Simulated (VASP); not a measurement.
WS2:

```xyz
3
Lattice="2.0134 1.1624 6.1899 -2.0134 1.1624 6.1899 0.0000 -2.3248 6.1899" Properties=species:S:1:pos:R:3 pbc="T T T"
W     0.0000    0.0000    0.0000
S     0.0000    0.0000    4.5537
S     0.0000    0.0000   14.0160
```

| Property | Result |
| --- | --- |
| Program | VASP 6.6.1 |
| Task | relaxation of cell and atoms |
| Functional | PBE |
| Dispersion | D3(BJ) |
| Potentials or basis | VASP PAW PBE potentials, release 64 (W_sv, S) |
| Cutoff | 600 eV |
| k mesh | 6 × 6 × 6 |
| Occupations | fermi-dirac, width 0.02 eV |
| Spin | no spin polarisation |

At the start: pressure -25.1 GPa; volume 28.97 Å³/atom.

How do energy, volume and symmetry change on relaxing?

Over 21 steps the energy falls by 1541.0 meV/atom and the volume is 17.30 Å³/atom (-40.3 %); space group R-3m (No. 166, to 0.1 Å) before and after.

Step by step:
```csv
step,energy change (eV),largest force (eV/Å),pressure (GPa),volume (Å³)
1,0.0000,3.1555,-25.11,86.92
2,-0.4636,10.3872,96.03,41.30
3,-4.1310,0.4998,-4.91,57.22
4,-4.1583,0.8547,-2.08,56.14
5,-4.1638,1.0787,-0.23,55.50
6,-4.5286,0.6709,0.29,53.51
7,-4.6198,0.2271,0.94,52.12
8,-4.6212,0.1453,1.11,51.88
9,-4.6212,0.1719,1.06,51.96
10,-4.6154,0.2627,-2.64,52.94
11,-4.6225,0.0380,-0.07,52.25
12,-4.6225,0.0362,-0.08,52.25
13,-4.6227,0.0224,-0.10,52.19
14,-4.6227,0.0042,-0.02,52.07
15,-4.6227,0.0063,-0.04,52.11
16,-4.6228,0.0136,0.05,52.03
17,-4.6228,0.0340,0.34,51.84
18,-4.6229,0.0254,0.22,51.93
19,-4.6229,0.0183,0.17,51.92
20,-4.6229,0.0006,0.05,51.91
21,-4.6229,0.0021,0.01,51.90
```

Final structure:
```
CELL_PARAMETERS angstrom
1.58650 0.91597 5.95291
-1.58650 0.91597 5.95291
0.00000 -1.83194 5.95291
ATOMIC_POSITIONS crystal
W 0.00000 0.00000 0.00000
S 0.24489 0.24489 0.24489
S 0.75511 0.75511 0.75511
```

Caveat: the volume moved by over 15 % at a fixed basis, so the end points are rough.

Timing: the PBE+D3(BJ) cell relaxation behind this (3 atoms in its input) took 28 min on one MPI rank of Intel Xeon Platinum 8488C (Sapphire Rapids). The command was `mpirun -np 1 vasp_std > vasp.out`. The host was shared, so the time is rough.
